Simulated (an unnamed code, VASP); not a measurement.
One calculation of C, two programs

```xyz
2
Lattice="2.1294 -1.2294 -0.0102 2.1294 1.2294 -0.0102 -1.3973 0.0000 3.6493" Properties=species:S:1:pos:R:3 pbc="T T T"
C     3.5490    0.0000   -0.0169
C    -0.6875    0.0000    3.6457
```

Alike in both runs: functional PBEsol; k mesh 14 × 14 × 8; no spin polarisation.

The unnamed code relaxed the structure, and its values are those at the end. VASP's run is a single point on that final structure, the one shown.

```csv
,VASP,unnamed code
version,VASP 6.6.1,unnamed code
potentials or method,"VASP PAW PBE potentials, release 64 (C)","scalar-relativistic, plane waves, PAW"
plane-wave cutoff (eV),520,420
occupations,"gaussian, width 0.01 eV",fixed
valence electrons in the cell,8,8
```

```tsv
	VASP	unnamed code	unnamed code less VASP
gap on the k mesh at the Fermi level (eV)	0.90	0.90	0.000
least direct gap on the mesh (eV)	0.90	0.90	0.000
pressure (GPa)	0.6	0.0	-0.62
```

VASP's potentials were made for PBE, not for PBEsol.

How long it took:

|  | unnamed code | VASP |
| --- | --- | --- |
| wall time | 16 s | not given |
| run on | 1 thread | 1 core |
| processor | AMD EPYC 9R45 (Zen 5) | Intel Xeon Platinum 8259CL (Skylake/Cascade Lake) |
| launch command | `dft run input.yaml --threads 1 --pin off --max-ram 3072MiB --backend cpu --events-out ev --progress --plain --runs-dir out` | `mpirun -np 1 vasp_std > vasp.out` |

Each time is that of a single run on a shared host, so it is rough. The unnamed code's time covers its whole relaxation, of 8 steps. The unnamed code was a development build.
